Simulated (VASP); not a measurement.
Sr2VWO6:

```
V W O Sr
1.0
     0.00000    3.93419    3.93419
     3.93419    0.00000    3.93419
     3.93419    3.93419    0.00000
V W O Sr
1 1 6 2
Direct
  0.50000 0.50000 0.50000
  0.00000 0.00000 0.00000
  0.72500 0.27500 0.27500
  0.27500 0.72500 0.27500
  0.27500 0.72500 0.72500
  0.72500 0.27500 0.72500
  0.27500 0.27500 0.72500
  0.72500 0.72500 0.27500
  0.25000 0.25000 0.25000
  0.75000 0.75000 0.75000
```

* Program: VASP 6.6.1
* Task: relaxation of the atoms
* Functional: PBEsol
* Potentials or basis: VASP PAW PBE potentials, release 64 (V_sv, W_sv, O, Sr_sv)
* Cutoff: 520 eV
* k mesh: 8 × 8 × 8
* Occupations: fermi-dirac, width 0.1 eV
* Spin: no spin polarisation

At the start: pressure 0.8 GPa; volume 12.18 Å³/atom.

Question: How do energy, volume and symmetry change on relaxing?

Answer: Over 4 steps the energy falls by 330.7 meV/atom at a fixed cell; space group Fm-3m (No. 225, to 0.1 Å) before and after.

The path:
```
step  energy change (eV)  largest force (eV/Å)  pressure (GPa)
   1              0.0000                6.0998            0.80
   2             -2.1777                3.8014            5.20
   3             -3.3050                0.1405           -5.20
   4             -3.3068                0.0192           -5.02
```

Final structure:
```
CELL_PARAMETERS angstrom
0.00000 3.93419 3.93419
3.93419 0.00000 3.93419
3.93419 3.93419 0.00000
ATOMIC_POSITIONS crystal
V 0.50000 0.50000 0.50000
W 0.00000 0.00000 0.00000
O 0.74898 0.25102 0.25102
O 0.25102 0.74898 0.25102
O 0.25102 0.74898 0.74898
O 0.74898 0.25102 0.74898
O 0.25102 0.25102 0.74898
O 0.74898 0.74898 0.25102
Sr 0.25000 0.25000 0.25000
Sr 0.75000 0.75000 0.75000
```

Caveat: the PAW data sets were made with another functional, which shifts forces and pressure a little; an odd number of electrons without spin polarisation forces a metal; a magnetic or distorted state may lie lower; the run has no spin polarisation.

Run time: the PBEsol relaxation behind this (10 atoms in its input) took 6.2 min of wall time on 2 MPI ranks of Intel Xeon Platinum 8259CL (Skylake/Cascade Lake). Command: `mpirun -np 2 vasp_std > vasp.out`. The host was shared with other jobs.
